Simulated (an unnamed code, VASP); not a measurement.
# One calculation of Nb, two programs

File INCAR:

```
SYSTEM = Nb
PREC = Accurate
ENCUT = 520
EDIFF = 1E-6
ISMEAR = 1
SIGMA = 1.0
LREAL = .FALSE.
LASPH = .TRUE.
NELM = 80
ALGO = Normal
ISIF = 2
LWAVE = .FALSE.
LCHARG = .FALSE.
NBANDS = 12
```

KPOINTS

```
regular mesh
0
G
  14 14 14
  0 0 0
```

The input POSCAR:

```
Nb
1.0
   -1.6231103068      1.6231103068      1.6231103068
    1.6231103068     -1.6231103068      1.6231103068
    1.6231103068      1.6231103068     -1.6231103068
Nb
1
Direct
    0.0000000000      0.0000000000      0.0000000000
```

Input for the unnamed code:

```yaml
crystal:
  lattice:
    - [-1.6231103068, 1.6231103068, 1.6231103068]
    - [1.6231103068, -1.6231103068, 1.6231103068]
    - [1.6231103068, 1.6231103068, -1.6231103068]
  atoms:
    - { symbol: Nb, position: [0.0, 0.0, 0.0] }
hamiltonian:
  xc: lda
  pseudopotentials:
    kind: paw
    paw:
      Nb: "pseudopotentials/Nb.paw"
basis:
  ecutwfc: 420
  fft_grid_basis: typed
kpoints:
  mp_grid: { grid: [14, 14, 14], shift: [0, 0, 0] }
magnetization:
  spin_polarized: false
scf:
  occupations: { method: methfessel_paxton, width: 1.0 }
  lower_state_search: "off"
output:
  stress: true
  write_density: true
  write_potential: true
  elf: true
  volumetric_format: npy
```

Alike in both runs: task single point; functional LDA; k mesh 14 × 14 × 14; occupations methfessel-paxton of order 1, width 1 eV; no spin polarisation.

|  | VASP | unnamed code |
| --- | --- | --- |
| version | VASP 6.6.1 | unnamed code |
| potentials or method | VASP PAW LDA potentials, release 64 (Nb_sv), cutoff 520 eV | plane waves (420 eV) with PAW, scalar-relativistic |
| valence electrons in the cell | 13 | 13 |

The unnamed code gave:

```
pressure (GPa) : 0.3
```

What did VASP give for the same quantities?

Pressure (GPa): 0.1.

LDA's correlation is that of Perdew and Zunger in VASP and of Perdew and Wang (1992) in the unnamed code.

Cost of the runs:

- unnamed code: 0.77 s of wall time on 2 threads of an Arm Neoverse V2, started by `dft run input.yaml --threads 2 --pin off --max-ram 5120MiB --backend cpu --events-out ev --progress --plain --runs-dir out`.

Each time is that of a single run on a host shared with other jobs, which can slow it. A time includes anything else that the run computed. The unnamed code was a development build.
